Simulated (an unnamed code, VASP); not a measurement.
**Al2Cu in VASP and in the unnamed code**

The input INCAR:

```
SYSTEM = Al2Cu
ALGO = Fast ; EDIFF = 1E-6
ENCUT = 520 ; GGA = PE
ISIF = 2 ; ISMEAR = 0
LASPH = .TRUE. ; LCHARG = .FALSE.
LREAL = .FALSE. ; LWAVE = .FALSE.
NBANDS = 16 ; NELM = 100
PREC = Accurate ; SIGMA = 0.15
```

Contents of KPOINTS:

```
k-points
0
G
  16 16 16
  0 0 0
```

Contents of POSCAR:

```
Al2Cu
1.0
   -2.0446280232      2.0446280232      3.1803544554
    2.0446280232     -2.0446280232      3.1803544554
    2.0446280232      2.0446280232     -3.1803544554
Al Cu
2 1
Direct
    0.7500000000      0.2500000000      0.5000000000
    0.2500000000      0.7500000000      0.5000000000
    0.5000000000      0.5000000000      0.0000000000
```

Input for the unnamed code:

```yaml
crystal:
  lattice:
    - [-2.0446280232, 2.0446280232, 3.1803544554]
    - [2.0446280232, -2.0446280232, 3.1803544554]
    - [2.0446280232, 2.0446280232, -3.1803544554]
  atoms:
    - { symbol: Al, position: [0.75, 0.25, 0.5] }
    - { symbol: Al, position: [0.25, 0.75, 0.5] }
    - { symbol: Cu, position: [0.5, 0.5, 0.0] }
basis:
  ecutwfc: 420
kpoints:
  mp_grid: { grid: [16, 16, 16] }
hamiltonian:
  xc: pbe
scf:
  occupations: { method: gaussian, width: 0.15 }
output:
  forces: true
  stress: true
  eigenvalues: true
```

Change from the starting cell: strain +0.1000 x Voigt [0, 0, 1, 0, 0, 0], atoms carried along.

Alike in both runs: task single point; functional PBE; k mesh 16 × 16 × 16; occupations gaussian, width 0.15 eV; no spin polarisation.

|  | VASP | unnamed code |
| --- | --- | --- |
| version | VASP 6.6.1 | unnamed code |
| potentials or method | VASP PAW PBE potentials, release 64 (Al, Cu) | scalar-relativistic, plane waves, PAW |
| plane-wave cutoff (eV) | 520 | 420 |
| valence electrons in the cell | 17 | 25 |

|  | VASP | unnamed code | unnamed code less VASP |
| --- | --- | --- | --- |
| gap on the k mesh at the Fermi level (eV) | none | none | - |
| pressure (GPa) | -6.8 | -6.9 | -0.09 |
| traceless stress, the component that is largest in VASP (GPa) | -3.67 | -3.76 | -0.085 |

A gap of «none» marks a metal or a gap that the smearing closes. With one functional, cell and mesh, what is left measures potentials, basis and numerics. VASP's potentials hold 17 valence electrons a cell and the unnamed code's 25, so a difference there can come from the potentials and not from the codes.

Run times:

|  | VASP | unnamed code |
| --- | --- | --- |
| wall time | not given | 14 s |
| run on | 1 core | 1 thread |
| processor | Intel Xeon 6975P-C (Granite Rapids) | Intel Xeon Platinum 8259CL (Skylake/Cascade Lake) |
| launch command | `mpirun -np 1 vasp_std > vasp.out` | `dft run input.yaml --threads 1 --pin off --max-ram 2560MiB --backend cpu --events-out ev --progress --plain --runs-dir out` |

Each run was timed once on a host shared with other jobs, which can slow it. A run may also have computed things that aren't shown. The unnamed code was a development build.
